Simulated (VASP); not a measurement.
Wanted: the native input for a VASP 6.6.1 run.

| Item | Value |
| --- | --- |
| Task | relaxation of cell and atoms |
| Functional | r2SCAN |
| Potentials or basis | VASP PAW PBE potentials, release 64 (Hf_pv, N) |
| Cutoff | 660 eV |
| k mesh | 10 × 10 × 10 |
| Occupations | fermi-dirac, width 0.05 eV |
| Spin | collinear spin |
| Starting moments | [-0.32, 0.0] μB |
| Dipole correction | no |
| Further INCAR settings | ALGO = Normal; EDIFF = 1e-07; IBRION = 2; EDIFFG = -0.005; NSW = 80; ISIF = 3 |

The system is HfN.

```xyz
2
Lattice="0.0000 2.1619 2.1619 2.1619 0.0000 2.1619 2.1619 2.1619 0.0000" Properties=species:S:1:pos:R:3 pbc="T T T"
Hf    0.0000    0.0000    0.0000
N     2.1619    2.1619    2.1619
```

One way to write it, as run:

POSCAR

```
HfN
1.0
    0.0000000000      2.1618886395      2.1618886395
    2.1618886395      0.0000000000      2.1618886395
    2.1618886395      2.1618886395      0.0000000000
Hf N
1 1
Direct
    0.0000000000      0.0000000000      0.0000000000
    0.5000000000      0.5000000000      0.5000000000
```

INCAR.step1

```
SYSTEM = HfN
PREC     = Accurate       ! precision mode
ENCUT    = 660            ! plane-wave cutoff, eV
ISMEAR   = -1             ! smearing method
SIGMA    = 0.05           ! smearing width, eV
LREAL    = .False.        ! projectors in reciprocal space
LASPH    = .True.         ! aspherical terms in the spheres
NELM     = 200            ! most SCF steps
ISPIN    = 2              ! spin polarisation
MAGMOM   = -0.32 0        ! initial moments
LMAXMIX  = 4              ! l up to which the mixer works
GGA      = PE             ! functional
ALGO     = Normal         ! electronic algorithm
EDIFF    = 1E-5           ! SCF threshold, eV
LWAVE    = .True.         ! write WAVECAR
LCHARG   = .False.        ! write CHGCAR
GGA_COMPAT= .False.      
IBRION   = 2              ! ionic algorithm
ISIF     = 3              ! what is computed and relaxed
EDIFFG   = -0.005         ! ionic threshold
NELMIN   = 4            
NSW      = 100            ! ionic steps
```

INCAR.step2

```
SYSTEM = HfN
PREC     = Accurate       ! precision mode
ENCUT    = 660            ! plane-wave cutoff, eV
EDIFF    = 1E-7           ! SCF threshold, eV
ISMEAR   = -1             ! smearing method
SIGMA    = 0.05           ! smearing width, eV
LREAL    = .False.        ! projectors in reciprocal space
LASPH    = .True.         ! aspherical terms in the spheres
NELM     = 200            ! most SCF steps
ALGO     = Normal         ! electronic algorithm
ISIF     = 3              ! what is computed and relaxed
LWAVE    = .False.        ! write WAVECAR
LCHARG   = .False.        ! write CHGCAR
ISPIN    = 2              ! spin polarisation
MAGMOM   = -0.32 0        ! initial moments
LORBIT   = 11             ! projections on sites
LMAXMIX  = 4              ! l up to which the mixer works
METAGGA  = R2SCAN         ! meta-GGA
LMIXTAU  = .True.       
IBRION   = 2              ! ionic algorithm
NSW      = 80             ! ionic steps
EDIFFG   = -0.005         ! ionic threshold
ISTART   = 1            
GGA_COMPAT= .False.      
NELMIN   = 4
```

KPOINTS

```
Automatic mesh
0
Gamma
  10 10 10
  0 0 0
```

Potentials or basis: VASP PAW PBE potentials, release 64 (Hf_pv, N).

Launch:

```console
$ cat potpaw_PBE.64/Hf_pv/POTCAR potpaw_PBE.64/N/POTCAR > POTCAR
$ cp INCAR.step1 INCAR
$ mpirun -np 1 vasp_std > vasp.out
$ cp INCAR.step2 INCAR
$ mpirun -np 1 vasp_std > vasp.out
```

It gave:

* Relaxed volume: 11.48 Å³/atom
* Relaxed cell: a = 3.190 Å, b = 3.190 Å, c = 3.190 Å, α = 60.00°, β = 60.00°, γ = 60.00°
* Space group after relaxing (to 0.1 Å): Fm-3m (No. 225)
* Pressure after relaxing: 0.0 GPa
* Net moment: 0.00 μB per cell
* Valence electrons inside the program's atomic spheres: Hf 8.62; N 3.78

Caveat: the PAW data sets were made with another functional, which shifts forces and pressure a little.

It took 45 min on 1 thread of Oxide Virtual Turin-like Processor, on a shared host, peak memory 0.18 GiB.
